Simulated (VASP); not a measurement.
# ZrO2 (Fm-3m) in VASP: single point with PBE0

Aim: the single point of ZrO2 with PBE0.

Everything below comes from runs of VASP 6.6.1. Logs are shortened: lines on timing, memory, paths and dates and some standing lists are left out, and cuts for length are marked.

## 1. The cell of the first run

Symmetry: Fm-3m, No. 225, cubic system. The conventional cell has a = 5.089 Å, b = 5.089 Å, c = 5.089 Å, α = 90.00°, β = 90.00°, γ = 90.00°. Zr (site symmetry m-3m) has 8 O at 2.20 Å within 2.9 Å. Within 2.9 Å of O (site symmetry -43m) lie 4 Zr at 2.20 Å and 6 O at 2.54 Å.

## 2. Single point, PBE0

Input file POSCAR:

```
ZrO2
1.0
    0.0000000000      2.5447130569      2.5447130569
    2.5447130569      0.0000000000      2.5447130569
    2.5447130569      2.5447130569      0.0000000000
Zr O
1 2
Direct
    0.0000000000      0.0000000000      0.0000000000
    0.7500000000      0.7500000000      0.7500000000
    0.2500000000      0.2500000000      0.2500000000
```

Input file INCAR.step1:

```
ALGO = Normal ; EDIFF = 1E-5
ENCUT = 520 ; GGA = PE
GGA_COMPAT = False ; ISIF = 2
ISMEAR = 0 ; LASPH = True
LCHARG = False ; LREAL = False
LWAVE = True ; NBANDS = 19
NELM = 120 ; PREC = Accurate
SIGMA = 0.01
```

Input file INCAR.step2:

```
AEXX = 0.25 ; ALGO = Normal
EDIFF = 1E-6 ; ENCUT = 520
GGA = PE ; GGA_COMPAT = False
ISIF = 2 ; ISMEAR = 0
ISTART = 1 ; LASPH = True
LCHARG = False ; LHFCALC = True
LREAL = False ; LWAVE = False
NBANDS = 19 ; NELM = 120
PREC = Accurate ; PRECFOCK = Normal
SIGMA = 0.01
```

Input file KPOINTS:

```
k-points
0
Gamma
  6 6 6
```

Potentials or basis: VASP PAW PBE potentials, release 64 (Zr_sv, O).

Command:

```sh
cat potpaw_PBE.64/Zr_sv/POTCAR potpaw_PBE.64/O/POTCAR > POTCAR
cp INCAR.step1 INCAR
mpirun -np 1 vasp_std > vasp.out
cp INCAR.step2 INCAR
mpirun -np 1 vasp_std > vasp.out
```

OUTCAR:

```text
AEXX = 0.25
   EDIFF = 1E-6
   ENCUT = 520
   GGA = PE
   ISIF = 2
   ISMEAR = 0
   ISTART = 1
   LASPH = True
   LHFCALC = True
   LREAL = False
   NELM = 120
   PREC = Accurate
   PRECFOCK = Normal

 ion  position               nearest neighbor table
   1  0.000  0.000  0.000-   2 2.20   2 2.20   2 2.20   2 2.20   3 2.20   3 2.20   3 2.20   3 2.20

   2  0.750  0.750  0.750-   1 2.20   1 2.20   1 2.20   1 2.20
   3  0.250  0.250  0.250-   1 2.20   1 2.20   1 2.20   1 2.20

  LATTYP: Found a face centered cubic cell.
 ALAT       =     5.0894261138

  Lattice vectors:

 A1 = (   0.0000000000,   2.5447130569,   2.5447130569)
 A2 = (   2.5447130569,   0.0000000000,   2.5447130569)
 A3 = (   2.5447130569,   2.5447130569,   0.0000000000)

Analysis of symmetry for initial positions (statically):
=====================================================================
 Subroutine PRICEL returns:
 Original cell was already a primitive cell.

 Routine SETGRP: Setting up the symmetry group for a
 face centered cubic supercell.

 Subroutine GETGRP returns: Found 48 space group operations
 (whereof 48 operations were pure point group operations)
 out of a pool of 48 trial point group operations.

The static configuration has the point symmetry O_h .

Analysis of symmetry for dynamics (positions and initial velocities):
=====================================================================
 Subroutine PRICEL returns:
 Original cell was already a primitive cell.

 Routine SETGRP: Setting up the symmetry group for a
 face centered cubic supercell.

 Subroutine GETGRP returns: Found 48 space group operations
 (whereof 48 operations were pure point group operations)
 out of a pool of 48 trial point group operations.

The dynamic configuration has the point symmetry O_h .

 Subroutine INISYM returns: Found 48 space group operations
 (whereof 48 operations are pure point group operations),
 and found     1 'primitive' translations

----------------------------------------------------------------------------------------

                                     Primitive cell

  volume of cell :      32.9569

  direct lattice vectors                    reciprocal lattice vectors
     0.000000000  2.544713057  2.544713057    -0.196485808  0.196485808  0.196485808
     2.544713057  0.000000000  2.544713057     0.196485808 -0.196485808  0.196485808
     2.544713057  2.544713057  0.000000000     0.196485808  0.196485808 -0.196485808

  length of vectors
     3.598767717  3.598767717  3.598767717     0.340323402  0.340323402  0.340323402

  position of ions in fractional coordinates (direct lattice)
     0.000000000  0.000000000  0.000000000
     0.750000000  0.750000000  0.750000000
     0.250000000  0.250000000  0.250000000

  ion indices of the primitive-cell ions
   primitive index   ion index
                 1           1
                 2           2
                 3           3

----------------------------------------------------------------------------------------

 KPOINTS: k-points

Automatic generation of k-mesh.
 Grid dimensions read from file:
 generate k-points for:    6    6    6

 Generating k-lattice:

  Cartesian coordinates                     Fractional coordinates (reciprocal lattice)
    -0.032747635  0.032747635  0.032747635     0.166666667  0.000000000  0.000000000
     0.032747635 -0.032747635  0.032747635     0.000000000  0.166666667  0.000000000
     0.032747635  0.032747635 -0.032747635     0.000000000  0.000000000  0.166666667

  Length of vectors
     0.056720567  0.056720567  0.056720567

  Shift w.r.t. Gamma in fractional coordinates (k-lattice)
     0.000000000  0.000000000  0.000000000

 Subroutine IBZKPT returns following result:
 ===========================================

 Found     16 irreducible k-points:

 Following reciprocal coordinates:
            Coordinates               Weight
  0.000000  0.000000  0.000000      1.000000
  0.166667  0.000000  0.000000      8.000000
  0.333333  0.000000  0.000000      8.000000
  0.500000  0.000000  0.000000      4.000000
  0.166667  0.166667  0.000000      6.000000
  0.333333  0.166667  0.000000     24.000000
[... 8 lines left out ...]
 -0.333333  0.333333  0.166667     24.000000
 -0.333333  0.500000  0.166667     12.000000
   k-points           NKPTS =     16   k-points in BZ     NKDIM =    216   number of bands    NBANDS=     19
   number of dos      NEDOS =    301   number of ions     NIONS =      3
   total plane-waves  NPLWV =  21952
   dimension x,y,z NGX =    28 NGY =   28 NGZ =   28
   dimension x,y,z NGXF=    56 NGYF=   56 NGZF=   56
   ions per type =               1   2
   NGX,Y,Z   is equivalent  to a cutoff of  12.93, 12.93, 12.93 a.u.
   NGXF,Y,Z  is equivalent  to a cutoff of  25.87, 25.87, 25.87 a.u.
 SYSTEM =  unknown system
   PREC   = accura    normal or accurate (medium, high low for compatibility)
   ISTART =      1    job   : 0-new  1-cont  2-samecut
   ICHARG =      0    charge: 1-file 2-atom 10-const
   ISPIN  =      1    spin polarized calculation?
   LNONCOLLINEAR =      F non collinear calculations
   LSORBIT =      F    spin-orbit coupling
   LASPH  =      T    aspherical Exc in radial PAW
   ENCUT  =  520.0 eV  38.22 Ry    6.18 a.u.   6.69  6.69  6.69*2*pi/ulx,y,z
   NELM   =    120;   NELMIN=  2; NELMDL=  0     # of ELM steps
   EDIFF  = 0.1E-05   stopping-criterion for ELM
   LREAL  =      F    real-space projection
   EDIFFG = 0.1E-04   stopping-criterion for IOM
   NSW    =      0    number of steps for IOM
   IBRION =     -1    ionic relax: 0-MD 1-quasi-New 2-CG
   NFREE  =      0    steps in history (QN), initial steepest desc. (CG)
   ISIF   =      2    stress and relaxation
   ISYM   =      3    0-nonsym 1-usesym 2-fastsym
   POTIM  = 0.5000    time-step for ionic-motion
   TEBEG  =    0.0;   TEEND  =   0.0 temperature during run
   PSTRESS=    0.0 pullay stress
   NELECT =      24.0000    total number of electrons
   NUPDOWN=      -1.0000    fix difference up-down
   EMIN   =  10.00;   EMAX   =-10.00  energy-range for DOS
   EFERMI =   0.00;   METHOD = LEGACY
   ISMEAR =     0;   SIGMA  =   0.01  broadening in eV -4-tet -1-fermi 0-gaus
   EFERMI_NEDOS =   21; number of points for ismear=-14 and -15
   IALGO  =     38    algorithm
   IMIX   =      1    mixing-type and parameters
     AMIX     =   0.40;   BMIX     =  1.00
     AMIX_MAG =   1.60;   BMIX_MAG =  1.00
  volume/ion in A,a.u.               =      10.99        74.13
  Fermi-wavevector in a.u.,A,eV,Ry     =   1.472866  2.783312 29.515565  2.169333
  Thomas-Fermi vector in A             =   2.587828
   LORBIT       =      0    0 simple, 1 ext, 2 COOP (PROOUT), +10 PAW based schemes
   GGA     = PE    functional components
   LHFCALC =     T    Hartree Fock is set to
   PRECFOCK=normal    Normal, Fast or Accurate (Low or Medium for compatibility)
   ENCUT4O =  -1.0   cutoff for four orbital integrals eV
   NKREDX  =     1    reduce k-point grid by
   NKREDY  =     1    reduce k-point grid by
   NKREDZ  =     1    reduce k-point grid by
   AEXX    =    0.2500 exact exchange contribution
   HFSCREEN=    0.0000 screening length (either q_TF or 0.3 A-1)
   HFSCREENC=   0.0000 screening length for correlation (either q_TF or 0.3 A-1)
   ENCUTFOCK=  -1.0 apply spherical cutoff to Coloumb kernel
   IVDW    =     0    specifies the selected vdW correction
   LEPSILON=     F    determine dielectric tensor
   LRPA    =     F    only Hartree local field effects (RPA)
 non-spin polarized calculation
 Gauss-broadening in eV      SIGMA  =   0.01
  energy-cutoff  :      520.00
  volume of cell :       32.96
 maximum number of plane-waves:       911
  NGX = 24; NGY = 24; NGZ = 24

 number of electron      23.9999991 magnetization

 Free energy of the ion-electron system (eV)
  ---------------------------------------------------
  ext. energy  EPLUGINS =         0.00000000
  ---------------------------------------------------
  free energy    TOTEN  =       -36.71534439 eV

  energy without entropy =      -36.71534439  energy(sigma->0) =      -36.71534439

 E-fermi :   5.9111     XC(G=0):  -9.2577

 val. band max:        5.8522796727   @ k =   0.5000   0.5000   0.0000
 cond. band min:      11.5800080729   @ k =   0.0000   0.0000   0.0000
 fundamental gap:      5.7277284002
 Fermi energy:         5.9111086384

 k-point     1 :       0.0000    0.0000    0.0000
  band No.  band energies     occupation
      1     -45.1541      2.00000
      2     -21.5386      2.00000
      3     -21.5386      2.00000
      4     -21.5386      2.00000
      5     -14.0844      2.00000
      6     -11.3652      2.00000
[... 11 lines left out ...]
     18      17.9611      0.00000
     19      22.6798      0.00000

 k-point     2 :       0.1667    0.0000    0.0000
  band No.  band energies     occupation
      1     -45.1412      2.00000
      2     -21.7664      2.00000
      3     -21.5599      2.00000
      4     -21.5599      2.00000
      5     -13.6750      2.00000
      6     -11.6324      2.00000
[... 11 lines left out ...]
     18      17.5346      0.00000
     19      22.2207      0.00000

 k-point     3 :       0.3333    0.0000    0.0000
  band No.  band energies     occupation
      1     -45.1150      2.00000
      2     -22.1716      2.00000
      3     -21.6023      2.00000
      4     -21.6023      2.00000
      5     -13.1009      2.00000
      6     -11.8455      2.00000
[... 11 lines left out ...]
     18      17.8057      0.00000
     19      21.7484      0.00000

 k-point     4 :       0.5000    0.0000    0.0000
  band No.  band energies     occupation
      1     -45.1019      2.00000
      2     -22.3548      2.00000
      3     -21.6233      2.00000
      4     -21.6233      2.00000
      5     -13.0645      2.00000
      6     -11.6624      2.00000
[... 231 lines left out ...]
     18      19.1894      0.00000
     19      23.2590      0.00000

 k-point    15 :      -0.3333    0.3333    0.1667
  band No.  band energies     occupation
      1     -45.0889      2.00000
      2     -22.1804      2.00000
      3     -21.9884      2.00000
      4     -21.7040      2.00000
      5     -12.3934      2.00000
      6     -12.0480      2.00000
[... 11 lines left out ...]
     18      19.7692      0.00000
     19      23.6621      0.00000

 k-point    16 :      -0.3333    0.5000    0.1667
  band No.  band energies     occupation
      1     -45.0845      2.00000
      2     -22.2651      2.00000
      3     -21.9292      2.00000
      4     -21.7502      2.00000
      5     -12.4083      2.00000
      6     -11.9468      2.00000
[... 11 lines left out ...]
     18      20.9219      0.00000
     19      23.3464      0.00000

------------------------ aborting loop because EDIFF is reached ----------------------------------------

  FORCE on cell =-STRESS in cart. coord.  units (eV):
  Direction    XX          YY          ZZ          XY          YZ          ZX
  --------------------------------------------------------------------------------------
  -------------------------------------------------------------------------------------
  Total       -0.5051341     -0.5051341     -0.5051341      0.0000000      0.0000000     -0.0000000
  in kB      -24.5567479    -24.5567479    -24.5567479      0.0000000      0.0000000     -0.0000000
  external PRESSURE =     -24.5567479 kB  Pullay stress =       0.0000000 kB

 VOLUME and BASIS-vectors are now :
 -----------------------------------------------------------------------------
  energy-cutoff  :      520.00
  volume of cell :       32.96
      direct lattice vectors                 reciprocal lattice vectors
     0.000000000  2.544713057  2.544713057    -0.196485808  0.196485808  0.196485808
     2.544713057  0.000000000  2.544713057     0.196485808 -0.196485808  0.196485808
     2.544713057  2.544713057  0.000000000     0.196485808  0.196485808 -0.196485808

 POSITION                                       TOTAL-FORCE (eV/Angst)
 -----------------------------------------------------------------------------------
      0.00000      0.00000      0.00000        -0.000000      0.000000      0.000000
      3.81707      3.81707      3.81707         0.000000     -0.000000      0.000000
      1.27236      1.27236      1.27236         0.000000      0.000000     -0.000000
 -----------------------------------------------------------------------------------
    total drift:                                0.000000      0.000000      0.000000

  FREE ENERGIE OF THE ION-ELECTRON SYSTEM (eV)
  ---------------------------------------------------
  free  energy   TOTEN  =       -36.7153443915 eV

  energy  without entropy=      -36.7153443915  energy(sigma->0) =      -36.71534439
```

It took 1.5 h on 1 thread of Oxide Virtual Turin-like, shared host; peak memory 0.16 GiB.

Results:

```
Free energy            : -36.7153 eV
Pressure               : -2.5 GPa
Band gap on the k mesh : 5.73 eV (least direct gap 6.13 eV)
```

Caveat: the PAW data sets were made with another functional, which shifts forces and pressure a little. A k mesh can miss the band edges.
